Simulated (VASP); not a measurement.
# PdS2 (Fm-3m) in VASP: notebook

The runs below take PdS2 through single point, with LDA+U.

All numbers are computed with VASP 6.6.1; they aren't measurements. Logs are shortened: lines on timing, memory, paths and dates and some standing lists are left out, and cuts for length are marked.

**1. The cell of the first run**

Symmetry: Fm-3m, No. 225, cubic system. The conventional cell has a = 5.908 Å, b = 5.908 Å, c = 5.908 Å, α = 90.00°, β = 90.00°, γ = 90.00°. Within 3.4 Å of Pd (site symmetry m-3m) lie 8 S at 2.56 Å. Within 3.4 Å of S (site symmetry -43m) lie 4 Pd at 2.56 Å and 6 S at 2.95 Å.

**2. Single point, LDA+U, collinear spin**

Input file INCAR:

```
SYSTEM = PdS2
PREC = Accurate
ENCUT = 500
EDIFF = 1E-6
ISMEAR = 0
SIGMA = 0.05
LREAL = .FALSE.
LASPH = .TRUE.
NELM = 200
ALGO = Normal
ISIF = 2
LWAVE = .FALSE.
LCHARG = .FALSE.
ISPIN = 2
MAGMOM = 0.17 0.08 0.08
LORBIT = 11
LMAXMIX = 4
LDAU = .TRUE.
LDAUTYPE = 1
LDAUL = 2 -1
LDAUU = 3 0
LDAUJ = 0.9 0
LDAUPRINT = 1
NBANDS = 22
GGA_COMPAT = .FALSE.
```

Input file KPOINTS:

```
Automatic mesh
0
G
  6 6 6
  0 0 0
```

Input file POSCAR:

```
PdS2
1.0
    0.0000000000      2.9540081000      2.9540081000
    2.9540081000      0.0000000000      2.9540081000
    2.9540081000      2.9540081000      0.0000000000
Pd S
1 2
Direct
    0.0000000000      0.0000000000      0.0000000000
    0.2500000000      0.2500000000      0.2500000000
    0.7500000000      0.7500000000      0.7500000000
```

Potentials or basis: VASP PAW LDA potentials, release 64 (Pd, S).

Launch:

```console
> cat potpaw_LDA.64/Pd/POTCAR potpaw_LDA.64/S/POTCAR > POTCAR
> mpirun -np 1 vasp_std > vasp.out
```

OUTCAR:

```text
SYSTEM = PdS2
   PREC = Accurate
   ENCUT = 500
   EDIFF = 1E-6
   ISMEAR = 0
   LREAL = .FALSE.
   LASPH = .TRUE.
   NELM = 200
   ISIF = 2
   ISPIN = 2
   LORBIT = 11

 ion  position               nearest neighbor table
   1  0.000  0.000  0.000-   2 2.56   3 2.56   3 2.56   3 2.56   3 2.56   2 2.56   2 2.56   2 2.56

   2  0.250  0.250  0.250-   1 2.56   1 2.56   1 2.56   1 2.56
   3  0.750  0.750  0.750-   1 2.56   1 2.56   1 2.56   1 2.56

  LATTYP: Found a face centered cubic cell.
 ALAT       =     5.9080162000

  Lattice vectors:

 A1 = (   0.0000000000,   2.9540081000,   2.9540081000)
 A2 = (   2.9540081000,   0.0000000000,   2.9540081000)
 A3 = (   2.9540081000,   2.9540081000,   0.0000000000)

Analysis of symmetry for initial positions (statically):
=====================================================================
 Subroutine PRICEL returns:
 Original cell was already a primitive cell.

 Routine SETGRP: Setting up the symmetry group for a
 face centered cubic supercell.

 Subroutine GETGRP returns: Found 48 space group operations
 (whereof 48 operations were pure point group operations)
 out of a pool of 48 trial point group operations.

The static configuration has the point symmetry O_h .

Analysis of symmetry for dynamics (positions and initial velocities):
=====================================================================
 Subroutine PRICEL returns:
 Original cell was already a primitive cell.

 Routine SETGRP: Setting up the symmetry group for a
 face centered cubic supercell.

 Subroutine GETGRP returns: Found 48 space group operations
 (whereof 48 operations were pure point group operations)
 out of a pool of 48 trial point group operations.

The dynamic configuration has the point symmetry O_h .

Analysis of structural, dynamic, and magnetic symmetry:
=====================================================================
 Subroutine PRICEL returns:
 Original cell was already a primitive cell.

 Routine SETGRP: Setting up the symmetry group for a
 face centered cubic supercell.

 Subroutine GETGRP returns: Found 48 space group operations
 (whereof 48 operations were pure point group operations)
 out of a pool of 48 trial point group operations.

The overall configuration has the point symmetry O_h .

 Subroutine INISYM returns: Found 48 space group operations
 (whereof 48 operations are pure point group operations),
 and found     1 'primitive' translations

----------------------------------------------------------------------------------------

                                     Primitive cell

  volume of cell :      51.5543

  direct lattice vectors                    reciprocal lattice vectors
     0.000000000  2.954008100  2.954008100    -0.169261553  0.169261553  0.169261553
     2.954008100  0.000000000  2.954008100     0.169261553 -0.169261553  0.169261553
     2.954008100  2.954008100  0.000000000     0.169261553  0.169261553 -0.169261553

  length of vectors
     4.177598318  4.177598318  4.177598318     0.293169610  0.293169610  0.293169610

  position of ions in fractional coordinates (direct lattice)
     0.000000000  0.000000000  0.000000000
     0.250000000  0.250000000  0.250000000
     0.750000000  0.750000000  0.750000000

  ion indices of the primitive-cell ions
   primitive index   ion index
                 1           1
                 2           2
                 3           3

----------------------------------------------------------------------------------------

 KPOINTS: Automatic mesh

Automatic generation of k-mesh.
 Grid dimensions read from file:
 generate k-points for:    6    6    6

 Generating k-lattice:
[... 65 lines left out ...]
   NUPDOWN=      -1.0000    fix difference up-down
   EMIN   =  10.00;   EMAX   =-10.00  energy-range for DOS
   EFERMI =   0.00;   METHOD = LEGACY
   ISMEAR =     0;   SIGMA  =   0.05  broadening in eV -4-tet -1-fermi 0-gaus
   EFERMI_NEDOS =   21; number of points for ismear=-14 and -15
   IALGO  =     38    algorithm
   IMIX   =      4    mixing-type and parameters
     AMIX     =   0.40;   BMIX     =  1.00
     AMIX_MAG =   1.60;   BMIX_MAG =  1.00
  volume/ion in A,a.u.               =      17.18       115.97
  Fermi-wavevector in a.u.,A,eV,Ry     =   1.232520  2.329125 20.668692  1.519106
  Thomas-Fermi vector in A             =   2.367287
   LORBIT       =     11    0 simple, 1 ext, 2 COOP (PROOUT), +10 PAW based schemes
 LDA+U is selected, type is set to LDAUTYPE =  1
   angular momentum for each species LDAUL =     2   -1
   U (eV)           for each species LDAUU =   3.0  0.0
   J (eV)           for each species LDAUJ =   0.9  0.0
   GGA     = CA    functional components
   LHFCALC =     F    Hartree Fock is set to
   AEXX    =    0.0000 exact exchange contribution
   IVDW    =     0    specifies the selected vdW correction
   LEPSILON=     F    determine dielectric tensor
   LRPA    =     F    only Hartree local field effects (RPA)
 spin polarized calculation
 Gauss-broadening in eV      SIGMA  =   0.05
  energy-cutoff  :      500.00
  volume of cell :       51.55
 maximum number of plane-waves:      1363
   NGX = 15   NGY = 15   NGZ = 15

atom =   1  type =  1  l = 2

 onsite density matrix

spin component  1

  0.8646 -0.0000 -0.0000  0.0000 -0.0000
 -0.0000  0.8646  0.0000  0.0000  0.0000
 -0.0000  0.0000  0.9236  0.0000 -0.0000
  0.0000  0.0000  0.0000  0.8646 -0.0000
 -0.0000  0.0000 -0.0000 -0.0000  0.9236

spin component  2

  0.8015 -0.0000 -0.0000 -0.0000 -0.0000
 -0.0000  0.8015  0.0000  0.0000  0.0000
 -0.0000  0.0000  0.9194  0.0000  0.0000
 -0.0000  0.0000  0.0000  0.8015  0.0000
 -0.0000  0.0000  0.0000  0.0000  0.9194

 occupancies and eigenvectors

  o =  0.8015  v =  0.0000  0.0000  0.0000  0.0000  0.0000  1.0000  0.0000  0.0000  0.0000  0.0000      0.0000  0.0000  0.0000  0.0000  0.0000  0.0000  0.0000  0.0000  0.0000  0.0000
  o =  0.8015  v =  0.0000  0.0000  0.0000  0.0000  0.0000  0.0000 -0.6514  0.0000 -0.7588  0.0000      0.0000  0.0000  0.0000  0.0000  0.0000  0.0000  0.0000  0.0000  0.0000  0.0000
  o =  0.8015  v =  0.0000  0.0000  0.0000  0.0000  0.0000  0.0000 -0.7588 -0.0000  0.6514  0.0000      0.0000  0.0000  0.0000  0.0000  0.0000  0.0000  0.0000  0.0000  0.0000  0.0000
  o =  0.8646  v =  1.0000  0.0000  0.0000  0.0000  0.0000  0.0000  0.0000  0.0000  0.0000  0.0000      0.0000  0.0000  0.0000  0.0000  0.0000  0.0000  0.0000  0.0000  0.0000  0.0000
  o =  0.8646  v =  0.0000 -0.4418  0.0000  0.8971  0.0000  0.0000  0.0000  0.0000  0.0000  0.0000      0.0000  0.0000  0.0000  0.0000  0.0000  0.0000  0.0000  0.0000  0.0000  0.0000
  o =  0.8646  v =  0.0000  0.8971 -0.0000  0.4418  0.0000  0.0000  0.0000  0.0000  0.0000  0.0000      0.0000  0.0000  0.0000  0.0000  0.0000  0.0000  0.0000  0.0000  0.0000  0.0000
  o =  0.9194  v =  0.0000  0.0000  0.0000  0.0000  0.0000  0.0000 -0.0000  0.9998  0.0000  0.0184      0.0000  0.0000  0.0000  0.0000  0.0000  0.0000  0.0000  0.0000  0.0000  0.0000
  o =  0.9194  v =  0.0000  0.0000  0.0000  0.0000  0.0000  0.0000  0.0000 -0.0184 -0.0000  0.9998      0.0000  0.0000  0.0000  0.0000  0.0000  0.0000  0.0000  0.0000  0.0000  0.0000
  o =  0.9236  v =  0.0000 -0.0000 -0.1170 -0.0000  0.9931  0.0000  0.0000  0.0000  0.0000  0.0000      0.0000  0.0000  0.0000  0.0000  0.0000  0.0000  0.0000  0.0000  0.0000  0.0000
  o =  0.9236  v =  0.0000  0.0000  0.9931 -0.0000  0.1170  0.0000  0.0000  0.0000  0.0000  0.0000      0.0000  0.0000  0.0000  0.0000  0.0000  0.0000  0.0000  0.0000  0.0000  0.0000

 number of electron      21.9999995 magnetization       0.3634741

 Free energy of the ion-electron system (eV)
  ---------------------------------------------------
  ext. energy  EPLUGINS =         0.00000000
  ---------------------------------------------------
  free energy    TOTEN  =       -14.28086694 eV

  energy without entropy =      -14.27552155  energy(sigma->0) =      -14.27819424

 E-fermi :   7.4272     XC(G=0): -11.2765

 val. band max:        7.4144969421   @ k =   0.3333   0.1667   0.0000
 cond. band min:       7.4362099504   @ k =   0.5000   0.0000   0.0000
 fundamental gap:      0.0217130083
 Fermi energy:         7.4271653949

 spin component 1

 k-point     1 :       0.0000    0.0000    0.0000
  band No.  band energies     occupation
      1      -8.2218      1.00000
      2      -3.7708      1.00000
      3       0.5501      1.00000
      4       0.5501      1.00000
      5       0.5501      1.00000
      6       3.2963      1.00000
[... 389 lines left out ...]
     21      20.1207      0.00000
     22      21.0446      0.00000
 Fermi energy:         7.4271653949

 spin component 2

 k-point     1 :       0.0000    0.0000    0.0000
  band No.  band energies     occupation
      1      -8.1540      1.00000
      2      -3.6890      1.00000
      3       0.7250      1.00000
      4       0.7250      1.00000
      5       0.7250      1.00000
      6       3.3424      1.00000
[... 389 lines left out ...]
     21      20.2093      0.00000
     22      21.0977      0.00000

------------------------ aborting loop because EDIFF is reached ----------------------------------------

  FORCE on cell =-STRESS in cart. coord.  units (eV):
  Direction    XX          YY          ZZ          XY          YZ          ZX
  --------------------------------------------------------------------------------------
  -------------------------------------------------------------------------------------
  Total       -1.8876697     -1.8876697     -1.8876697      0.0000000      0.0000000      0.0000000
  in kB      -58.6639817    -58.6639817    -58.6639817      0.0000000      0.0000000      0.0000000
  external PRESSURE =     -58.6639817 kB  Pullay stress =       0.0000000 kB

 VOLUME and BASIS-vectors are now :
 -----------------------------------------------------------------------------
  energy-cutoff  :      500.00
  volume of cell :       51.55
      direct lattice vectors                 reciprocal lattice vectors
     0.000000000  2.954008100  2.954008100    -0.169261553  0.169261553  0.169261553
     2.954008100  0.000000000  2.954008100     0.169261553 -0.169261553  0.169261553
     2.954008100  2.954008100  0.000000000     0.169261553  0.169261553 -0.169261553

 POSITION                                       TOTAL-FORCE (eV/Angst)
 -----------------------------------------------------------------------------------
      0.00000      0.00000      0.00000        -0.000000     -0.000000     -0.000000
      1.47700      1.47700      1.47700         0.000000      0.000000     -0.000000
      4.43101      4.43101      4.43101         0.000000     -0.000000      0.000000
 -----------------------------------------------------------------------------------
    total drift:                                0.000000     -0.000000     -0.000000

  FREE ENERGIE OF THE ION-ELECTRON SYSTEM (eV)
  ---------------------------------------------------
  free  energy   TOTEN  =       -14.2808669400 eV

  energy  without entropy=      -14.2755215463  energy(sigma->0) =      -14.27819424

 total charge

# of ion       s       p       d       tot
------------------------------------------
    1        0.400   0.539   8.637   9.576
    2        1.426   2.103   0.000   3.530
    3        1.426   2.103   0.000   3.530
--------------------------------------------------
tot          3.252   4.746   8.637  16.635

 magnetization (x)

# of ion       s       p       d       tot
------------------------------------------
    1       -0.001  -0.002   0.198   0.195
    2        0.001   0.056   0.000   0.057
    3        0.001   0.056   0.000   0.057
--------------------------------------------------
tot          0.000   0.110   0.198   0.308
```

Wall time 43 s (1 thread of Intel Xeon 8481C, shared host); peak memory 0.17 GiB.

Results:

```yaml
Free_energy: -14.2809 eV
Pressure: -5.9 GPa
Net_moment: 0.36 μB per cell
Site_moments: Pd +0.20; S +0.06 μB
Valence_electrons_inside_the_program's_atomic_spheres: Pd 9.58; S 3.53
```

Eigenvalues of the final occupation matrices:
| site | spin | trace | eigenvalues |
| --- | --- | --- | --- |
| site 1 d | 1 | 4.44 | 0.86 0.86 0.86 0.92 0.92 |
| site 1 d | 2 | 4.24 | 0.80 0.80 0.80 0.92 0.92 |

Caveat: the cell stands under tension; a moment this small can come from the mesh or the smearing.

**3. Single point, LDA+U, collinear spin**

Input file INCAR:

```
PREC     = Accurate       # precision mode
ENCUT    = 500            # plane-wave cutoff, eV
EDIFF    = 1E-6           # SCF threshold, eV
ISMEAR   = 0              # smearing method
SIGMA    = 0.05           # smearing width, eV
LREAL    = False          # projectors in reciprocal space
LASPH    = True           # aspherical terms in the spheres
NELM     = 200            # most SCF steps
ALGO     = Normal         # electronic algorithm
ISIF     = 2              # what is computed and relaxed
LWAVE    = False          # write WAVECAR
LCHARG   = False          # write CHGCAR
ISPIN    = 2              # spin polarisation
MAGMOM   = 1 0.88 0.88    # initial moments
LORBIT   = 11             # projections on sites
NUPDOWN  = 3.0            # fixed moment
LMAXMIX  = 4              # l up to which the mixer works
LDAU     = True           # DFT+U
LDAUTYPE = 1            
LDAUL    = 2 -1           # shell
LDAUU    = 3 0            # U, eV
LDAUJ    = 0.9 0        
LDAUPRINT= 1            
GGA      = CA             # functional
NBANDS   = 22             # bands
GGA_COMPAT= False
```

Input file KPOINTS:

```
regular mesh
0
Gamma
  6 6 6
```

POSCAR is that of step 2.

Potentials or basis: VASP PAW LDA potentials, release 64 (Pd, S).

Launch:

```console
> cat potpaw_LDA.64/Pd/POTCAR potpaw_LDA.64/S/POTCAR > POTCAR
> mpirun -np 1 vasp_std > vasp.out
```

Wall time 20 s (1 thread of Intel Xeon (Emerald Rapids), shared host); peak memory 0.17 GiB.

The run converged. Its results:

```
Free energy                                           : -12.8946 eV
Pressure                                              : 0.2 GPa
Net moment                                            : 3.00 μB per cell
Site moments                                          : Pd +0.99; S +0.67 μB
Valence electrons inside the program's atomic spheres : Pd 9.50; S 3.57
```

Eigenvalues of the final occupation matrices:
| site | spin | trace | eigenvalues |
| --- | --- | --- | --- |
| site 1 d | 1 | 4.80 | 0.94 0.94 0.97 0.97 0.97 |
| site 1 d | 2 | 3.84 | 0.67 0.67 0.67 0.91 0.91 |

Caveat: the total moment is fixed, so each spin has its own Fermi level and the state may be an excited one.

**4. Single point, LDA+U, collinear spin, zero start**

Input file INCAR:

```
SYSTEM = PdS2
PREC = Accurate ; ENCUT = 500
EDIFF = 1E-6 ; ISMEAR = 0
SIGMA = 0.05 ; LREAL = .False.
LASPH = .True. ; NELM = 200
ALGO = Normal ; ISIF = 2
LWAVE = .False. ; LCHARG = .False.
ISPIN = 2 ; MAGMOM = 0 0 0
LORBIT = 11 ; NUPDOWN = 0.0
LMAXMIX = 4 ; LDAU = .True.
LDAUTYPE = 1 ; LDAUL = 2 -1
LDAUU = 3 0 ; LDAUJ = 0.9 0
LDAUPRINT = 1 ; NBANDS = 22
GGA_COMPAT = .False.
```

Input file KPOINTS:

```
regular mesh
0
Gamma
  6 6 6
  0 0 0
```

POSCAR is that of step 3.

Launch:

```console
> cat potpaw_LDA.64/Pd/POTCAR potpaw_LDA.64/S/POTCAR > POTCAR
> mpirun -np 1 vasp_std > vasp.out
```

Run time: 51 s. Hardware: 1 thread of Intel Xeon 8481C, shared host; peak memory 0.17 GiB.

The run converged. Its results:

| Quantity | Value |
| --- | --- |
| Free energy | -14.2781 eV |
| Pressure | -5.9 GPa |
| Net moment | 0.00 μB per cell |
| Valence electrons inside the program's atomic spheres | Pd 9.58; S 3.53 |

Eigenvalues of the final occupation matrices:
| site | spin | trace | eigenvalues |
| --- | --- | --- | --- |
| site 1 d | 1 | 4.34 | 0.83 0.83 0.83 0.92 0.92 |
| site 1 d | 2 | 4.34 | 0.83 0.83 0.83 0.92 0.92 |

Caveat: the cell stands under tension; the total moment is fixed, so each spin has its own Fermi level.

[end of part 1 of 2]
